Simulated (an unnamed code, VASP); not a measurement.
## RuS in VASP and in the unnamed code

```
Ru S
1.0
     3.03190    0.00000    0.00000
     0.00000    3.03190    0.00000
     0.00000    0.00000    3.03190
Ru S
1 1
Cartesian
  0.0000 0.0000 0.0000
  1.5160 1.5160 1.5160
```

Alike in both runs: task single point; functional PBE; k mesh 6 × 6 × 6; occupations gaussian, width 0.05 eV; collinear spin; Hubbard terms Ru d U = 5.0 eV.

```csv
,VASP,unnamed code
version,VASP 6.6.1,unnamed code
potentials or method,"VASP PAW PBE potentials, release 64 (Ru_pv, S), cutoff 520 eV","all-electron LAPW, scalar-relativistic"
```

|  | VASP | unnamed code | unnamed code less VASP |
| --- | --- | --- | --- |
| gap on the k mesh at the Fermi level (eV) | none | none | - |
| pressure (GPa) | 20.2 | 24.6 | +4.45 |
| net moment per atom (μB) | 1.00 | 1.00 | 0.000 |
| size of the moment on the site where the two differ most (μB) | 2.09 | 2.16 | +0.071 |

Site moments also hang on the region over which each program counts them. The programs project onto different local orbitals, so the same U acts differently, and such runs can settle in different states. A gap of «none» marks a metal or a gap that the smearing closes. The unnamed code ran all-electron here, and VASP with PAW potentials.

Noted on the unnamed code's run: the k mesh is thin for a metal, which can move the energy by tens of meV per atom; U is the effective U less J, on atomic orbitals that reach past the spheres.

Run times:

|  | VASP | unnamed code |
| --- | --- | --- |
| wall time | not given | 99 s |
| run on | 4 cores (one MPI rank each) | 1 thread |
| processor | Intel Xeon Platinum 8259CL (Skylake/Cascade Lake) | Arm Neoverse V1 |
| launch command | `mpirun -np 4 vasp_std > vasp.out` | `dft run input.yaml --threads 1 --pin off --max-ram 3072MiB --backend cpu --events-out ev --progress --plain --runs-dir out` |

Each run was timed once on a host shared with other jobs, which can slow it. A time includes anything else that the run computed. The unnamed code was a development build. These times show the scale of the cost.
